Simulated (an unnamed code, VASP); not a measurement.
**CsPbBr3: VASP beside the unnamed code**

```
Cs Pb Br
1.0
     6.00272    0.00000    0.00000
     0.00000    6.00272    0.00000
     0.00000    0.00000    6.00272
Cs Pb Br
1 1 3
Cartesian
  0.0000 0.0000 0.0000
  3.0014 3.0014 3.0014
  0.0000 3.0014 3.0014
  3.0014 0.0000 3.0014
  3.0014 3.0014 0.0000
```

Alike in both runs: task relaxation of cell and atoms; functional r2SCAN; k mesh 6 × 6 × 6; occupations gaussian, width 0.02 eV; no spin polarisation.

|  | VASP | unnamed code |
| --- | --- | --- |
| version | VASP 6.6.1 | unnamed code |
| potentials or method | VASP PAW PBE potentials, release 64 (Cs_sv, Pb_d, Br) | scalar-relativistic, plane waves, PAW |
| plane-wave cutoff (eV) | 550 | 500 |
| valence electrons in the cell | 44 | 44 |

|  | VASP | unnamed code | unnamed code less VASP |
| --- | --- | --- | --- |
| gap on the k mesh at the Fermi level, each at its own relaxed structure (eV) | 2.05 | 2.03 | -0.018 |
| relaxed volume (Å³/atom) | 41.89 | 41.83 | -0.064 |
| relaxed length of the cell vector where the two differ most in proportion (Å) | 5.939 | 5.936 | -0.0030 |

VASP's potentials were made for PBE, not for r2SCAN.

Neither program's run includes spin-orbit coupling.

How long it took:

- unnamed code: 29 s of wall time on 2 threads of an Arm Neoverse V2, started by `dft run input.yaml --threads 2 --pin off --max-ram 5120MiB --backend cpu --events-out ev --progress --plain --runs-dir out`.

Each run was timed once on a shared host, so it is rough. The unnamed code's time covers its whole relaxation, of 4 steps. The unnamed code was a development build.
